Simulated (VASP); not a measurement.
Set up this calculation in VASP 6.6.1, as the native input.

```yaml
Task: single point
Functional: r2SCAN
Potentials_or_basis: VASP PAW PBE potentials, release 64 (Co)
Cutoff: 520 eV
k_mesh: 17 × 17 × 12
Occupations: fermi-dirac, width 0.1 eV
Spin: no spin polarisation
Dipole_correction: no
Further_INCAR_settings: ALGO = Normal; EDIFF = 1e-06; NBANDS = 16
```

Co:

```
CELL_PARAMETERS angstrom
-2.14801 2.14794 1.22873
2.14794 -2.14801 1.22873
2.14830 2.14830 -1.22886
ATOMIC_POSITIONS crystal
Co 0.99999 0.00001 0.00000
Co 0.75001 0.24999 0.50000
```

These files were run (other wordings do the same):

POSCAR

```
Co
1.0
   -2.1480067426      2.1479402298      1.2287348884
    2.1479402298     -2.1480067426      1.2287348884
    2.1482998616      2.1482998616     -1.2288567067
Co
2
Direct
    0.9999945772      0.0000054228      1.0000000000
    0.7500054228      0.2499945772      0.5000000000
```

INCAR.step1

```
SYSTEM = Co
PREC = Accurate
ENCUT = 520
ISMEAR = -1
SIGMA = 0.1
LREAL = .FALSE.
LASPH = .TRUE.
NELM = 60
NBANDS = 16
GGA = PE
ALGO = Normal
EDIFF = 1E-4
LWAVE = .TRUE.
LCHARG = .FALSE.
```

INCAR.step2

```
SYSTEM = Co
PREC = Accurate
ENCUT = 520
EDIFF = 1E-6
ISMEAR = -1
SIGMA = 0.1
LREAL = .FALSE.
LASPH = .TRUE.
NELM = 60
ALGO = Normal
ISIF = 2
LWAVE = .FALSE.
LCHARG = .TRUE.
METAGGA = R2SCAN
LMIXTAU = .TRUE.
LELF = .TRUE.
LVHAR = .TRUE.
NBANDS = 16
ISTART = 1
```

KPOINTS

```
regular mesh
0
G
  17 17 12
  0 0 0
```

Potentials or basis: VASP PAW PBE potentials, release 64 (Co).

Run with:

```console
$ cat potpaw_PBE.64/Co/POTCAR > POTCAR
$ cp INCAR.step1 INCAR
$ mpirun -np 1 vasp_std > vasp.out
$ cp INCAR.step2 INCAR
$ mpirun -np 1 vasp_std > vasp.out
```

Results of the run:

```json
{
 "Pressure": "-8.1 GPa",
 "Band gap on the k mesh": "zero (bands 9 and 10 overlap by 1.33 eV)"
}
```

Caveat: the cell stands under tension; the PAW data sets were made with another functional, which shifts forces and pressure a little; the run has no spin polarisation.

Run time: 6.8 min on 1 thread of Intel(R) Xeon(R) 6975P-C (Granite Rapids) (shared host), peak memory 0.38 GiB.
